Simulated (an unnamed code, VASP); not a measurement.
**InAs: VASP beside the unnamed code**

Contents of POSCAR:

```
InAs
1.0
    0.0763647618      3.0545904732      3.0545904732
    3.0545904732      0.0763647618      3.0545904732
    3.1309552350      3.1309552350      0.0000000000
In As
1 1
Direct
    0.0041818212      0.0041818212     -0.0041818212
    0.2458181788      0.2458181788      0.2541818212
```

The input INCAR.step1:

```
SYSTEM = InAs
  PREC = Accurate
  ENCUT = 520
  ISMEAR = 0
  SIGMA = 0.01
  LREAL = .False.
  LASPH = .True.
  NELM = 100
  NBANDS = 16
  GGA = PE
  ALGO = Normal
  EDIFF = 1E-4
  LWAVE = .True.
  LCHARG = .False.
```

Contents of INCAR.step2:

```
SYSTEM = InAs
  PREC = Accurate
  ENCUT = 520
  EDIFF = 1E-7
  ISMEAR = 0
  SIGMA = 0.01
  LREAL = .False.
  LASPH = .True.
  NELM = 100
  ALGO = Normal
  ISIF = 2
  LWAVE = .False.
  LCHARG = .True.
  METAGGA = R2SCAN
  LMIXTAU = .True.
  LELF = .True.
  LVHAR = .True.
  NBANDS = 16
  ISTART = 1
```

Contents of KPOINTS:

```
regular mesh
0
Gamma
  8 8 8
  0 0 0
```

Input for the unnamed code:

```yaml
crystal:
  lattice:
    - [0.0763647618, 3.0545904732, 3.0545904732]
    - [3.0545904732, 0.0763647618, 3.0545904732]
    - [3.130955235, 3.130955235, 0.0]
  atoms:
    - { symbol: In, position: [0.0041818212, 0.0041818212, -0.0041818212] }
    - { symbol: As, position: [0.2458181788, 0.2458181788, 0.2541818212] }
kpoints:
  mp_grid: { grid: [8, 8, 8] }
  band_path:
    path:
      - [0.0, 0.0, 0.0]
      - [-0.5, -0.5, 0.0]
      - [-0.375, -0.375, 0.25]
      - [-0.375, 0.0, 0.375]
      - [0.0, 0.0, 0.5]
      - [-0.5, -0.25, 0.25]
    npoints: 1
hamiltonian:
  xc: r2scan
scf:
  occupations: { method: fixed }
  n_extra_bands: 4
output:
  forces: true
  stress: true
  eigenvalues: true
```

Change from the starting cell: shear_xy strain +5.0%.

Alike in both runs: task single point; functional r2SCAN; k mesh 8 × 8 × 8; no spin polarisation.

|  | VASP | unnamed code |
| --- | --- | --- |
| version | VASP 6.6.1 | unnamed code |
| potentials or method | VASP PAW PBE potentials, release 64 (In_d, As) | plane waves, PAW |
| plane-wave cutoff (eV) | 520 | 500 |
| occupations | gaussian, width 0.01 eV | fixed |
| valence electrons in the cell | 18 | 28 |

The unnamed code gave:

* gap on the k mesh at the Fermi level (eV): 0.06
* pressure (GPa): 0.1
* traceless stress, the component that is largest in VASP (GPa): -1.87
* rms of the force components (eV/Å): 0.003

Q: Which values does VASP return?

A: gap on the k mesh at the Fermi level (eV): 0.06; pressure (GPa): 0.1; traceless stress, the component that is largest in VASP (GPa): -1.88; rms of the force components (eV/Å): 0.003.

VASP's potentials were made for PBE, not for r2SCAN. Atom by atom the forces differ by 0.000 eV/Å (rms over components). VASP's potentials hold 18 valence electrons a cell and the unnamed code's 28, so a difference there can come from the potentials and not from the codes.
